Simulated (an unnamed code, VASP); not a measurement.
CoO in VASP and in the unnamed code

```
CELL_PARAMETERS angstrom
1.53675 0.88724 2.47351
-1.53675 0.88724 2.47351
0.00000 -1.77448 2.47351
ATOMIC_POSITIONS crystal
Co 0.00000 0.00000 0.00000
O 0.50000 0.50000 0.50000
```

Alike in both runs: functional PBE; k mesh 12 × 12 × 12; occupations gaussian, width 0.02 eV; collinear spin; Hubbard terms Co d U = 3.32 eV.

The unnamed code relaxed the structure, and its values are those at the end. VASP's run is a single point on that final structure, the one shown.

|  | VASP | unnamed code |
| --- | --- | --- |
| version | VASP 6.6.1 | unnamed code |
| potentials or method | VASP PAW PBE potentials, release 64 (Co, O) | scalar-relativistic, plane waves, PAW |
| plane-wave cutoff (eV) | 520 | 420 |
| valence electrons in the cell | 15 | 23 |

```tsv
	VASP	unnamed code	unnamed code less VASP
pressure (GPa)	-7.4	0.0	+7.45
net moment per atom (μB)	1.50	1.50	0.000
size of the moment on the site where the two differ most (μB)	2.73	2.62	-0.113
```

Site moments also hang on the region over which each program counts them. The programs project onto different local orbitals, so the same U acts differently, and such runs can settle in different states. VASP's potentials hold 15 valence electrons a cell and the unnamed code's 23, so a difference there can come from the potentials and not from the codes.

How long it took:

|  | VASP | unnamed code |
| --- | --- | --- |
| wall time | not given | 67 s |
| run on | 1 core | 1 thread |
| processor | Intel Xeon 6975P-C (Granite Rapids) | Intel Xeon at 2.7 GHz |
| launch command | `mpirun -np 1 vasp_std > vasp.out` | `dft run input.yaml --threads 1 --pin off --max-ram 2560MiB --backend cpu --events-out ev --progress --plain --runs-dir out` |

Each time is that of a single run on a shared host, so it is rough. The unnamed code's time covers its whole relaxation, of 2 steps. The unnamed code was a development build.
